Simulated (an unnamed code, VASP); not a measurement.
**MgO2 in VASP and in the unnamed code**

Contents of INCAR:

```
PREC = Accurate
ENCUT = 840
EDIFF = 1E-6
ISMEAR = 0
SIGMA = 0.05
LREAL = F
LASPH = T
NELM = 120
ALGO = Normal
ISIF = 2
LWAVE = F
LCHARG = T
GGA = PS
LELF = T
LVHAR = T
NBANDS = 18
GGA_COMPAT = F
```

Contents of KPOINTS:

```
regular mesh
0
Gamma
  12 12 12
```

Contents of POSCAR:

```
MgO2
1.0
    1.5759043524      0.9098488021      3.4573706250
   -1.5759043524      0.9098488021      3.4573706250
    0.0000000000     -1.8196976042      3.4573706250
Mg O
1 2
Direct
    0.0000000000      0.0000000000      0.0000000000
    0.4291433728      0.4291433728      0.4291433728
    0.5708566272      0.5708566272      0.5708566272
```

Input for the unnamed code:

```yaml
crystal:
  lattice:
    - [1.5759043524, 0.9098488021, 3.457370625]
    - [-1.5759043524, 0.9098488021, 3.457370625]
    - [0.0, -1.8196976042, 3.457370625]
  atoms:
    - { symbol: Mg, position: [0.0, 0.0, 0.0] }
    - { symbol: O, position: [0.4291433728, 0.4291433728, 0.4291433728] }
    - { symbol: O, position: [0.5708566272, 0.5708566272, 0.5708566272] }
basis:
  ecutwfc: 420
kpoints:
  mp_grid: { grid: [12, 12, 12] }
hamiltonian:
  xc: pbesol
scf:
  occupations: { method: gaussian, width: 0.05 }
output:
  forces: true
  stress: true
  eigenvalues: true
```

Change from the starting cell: strain -0.0050 x Voigt [1, 1, 0, 0, 0, 0], atoms carried along.

Alike in both runs: task single point; functional PBEsol; k mesh 12 × 12 × 12; occupations gaussian, width 0.05 eV; no spin polarisation.

```csv
,VASP,unnamed code
version,VASP 6.6.1,unnamed code
potentials or method,"VASP PAW PBE potentials, release 64 (Mg_sv, O)","scalar-relativistic, plane waves, PAW"
plane-wave cutoff (eV),840,420
valence electrons in the cell,22,22
```

VASP gave:

| Quantity | Value |
| --- | --- |
| gap on the k mesh at the Fermi level (eV) | 2.44 |
| least direct gap on the mesh (eV) | 2.44 |
| pressure (GPa) | 1.5 |
| traceless stress, the component that is largest in VASP (GPa) | -0.03 |
| rms of the force components (eV/Å) | 0.031 |

Task: Estimate the unnamed code's values.

Result: gap on the k mesh at the Fermi level (eV): 2.46; least direct gap on the mesh (eV): 2.46; pressure (GPa): 1.1; traceless stress, the component that is largest in VASP (GPa): -0.85; rms of the force components (eV/Å): 0.032.

VASP's potentials were made for PBE, not for PBEsol. Atom by atom the forces differ by 0.063 eV/Å (rms over components).

How long it took:

- unnamed code: 2.8 s of wall time on 1 thread of an Intel Xeon Platinum 8488C (Sapphire Rapids), started by `dft run input.yaml --threads 1 --pin off --max-ram 2560MiB --backend cpu --events-out ev --progress --plain --runs-dir out`.

Each time is that of a single run on a host shared with other jobs, which can slow it. A time includes anything else that the run computed. The unnamed code was a development build. These times show the scale of the cost.
